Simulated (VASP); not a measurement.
Set up this calculation in VASP 6.6.1, as the native input.

- Task: single point
- Functional: LDA
- Potentials or basis: VASP PAW LDA potentials, release 64 (Al, P)
- Cutoff: 500 eV
- k mesh: 10 × 10 × 10
- Occupations: gaussian, width 0.05 eV
- Spin: no spin polarisation
- Dipole correction: no
- Further INCAR settings: ALGO = Normal; EDIFF = 1e-06; NBANDS = 11

The structure of AlP lies in POSCAR:

```
AlP
1.0
    0.0000000000      2.7438651119      2.7438651119
    2.7438651119      0.0000000000      2.7438651119
    2.7438651119      2.7438651119      0.0000000000
Al P
1 1
Direct
    0.0000000000      0.0000000000      0.0000000000
    0.7500000000      0.7500000000      0.7500000000
```

This cell differs from its parent crystal: volume 20.658 Å^3 an atom, c/a of the conventional cell 1.0000.

The input as run:

INCAR

```
PREC = Accurate
ENCUT = 500
EDIFF = 1E-6
ISMEAR = 0
SIGMA = 0.05
LREAL = F
LASPH = T
NELM = 120
ALGO = Normal
ISIF = 2
LWAVE = F
LCHARG = F
NBANDS = 11
GGA_COMPAT = F
```

KPOINTS

```
Automatic mesh
0
Gamma
  10 10 10
```

Potentials or basis: VASP PAW LDA potentials, release 64 (Al, P).

Command:

```console
$ cat potpaw_LDA.64/Al/POTCAR potpaw_LDA.64/P/POTCAR > POTCAR
$ mpirun -np 1 vasp_std > vasp.out
```

It gave:

```json
{
  "Pressure": "-2.5 GPa",
  "Band gap on the k mesh": "1.47 eV, indirect (least direct gap 2.99 eV)"
}
```

It took 10 s on 1 thread of Intel(R) Xeon(R) 6975P-C (Granite Rapids) (shared host), peak memory 0.14 GiB.
